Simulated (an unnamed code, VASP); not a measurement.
NbSi in VASP and in the unnamed code

```
CELL_PARAMETERS angstrom
3.15644 0.00000 0.00000
0.00000 3.15644 0.00000
0.00000 0.00000 3.15644
ATOMIC_POSITIONS crystal
Nb 0.99188 0.99589 0.98416
Si 0.49287 0.51324 0.48712
```

Change from the starting cell: atoms moved at random, drawn with an rms of 0.05 Å.

Alike in both runs: task single point; functional PBE; k mesh 8 × 8 × 8; occupations fermi-dirac, width 0.05 eV; no spin polarisation.

```csv
,VASP,unnamed code
version,VASP 6.6.1,unnamed code
potentials or method,"VASP PAW PBE potentials, release 64 (Nb_sv, Si), cutoff 520 eV","all-electron LAPW, scalar-relativistic"
```

The unnamed code gave:

- gap on the k mesh at the Fermi level (eV): none
- pressure (GPa): 0.1
- traceless stress, the component that is largest in VASP (GPa): -0.41
- rms of the force components (eV/Å): 0.170

Problem. Estimate VASP's values.

Solution. gap on the k mesh at the Fermi level (eV): none; pressure (GPa): -0.1; traceless stress, the component that is largest in VASP (GPa): -0.41; rms of the force components (eV/Å): 0.170.

Atom by atom the forces differ by 0.000 eV/Å (rms over components). A gap of «none» marks a metal or a gap that the smearing closes. The unnamed code ran all-electron here, and VASP with PAW potentials.

How long it took:

- unnamed code: 112 s of wall time on 1 thread of an Intel Xeon at 2.5 GHz (Skylake/Cascade Lake), started by `dft run input.yaml --threads 1 --pin off --max-ram 3072MiB --backend cpu --events-out ev --progress --plain --runs-dir out`.

Each run was timed once on a host shared with other jobs, which can slow it. A time includes anything else that the run computed. The unnamed code was a development build. These times show the scale of the cost.
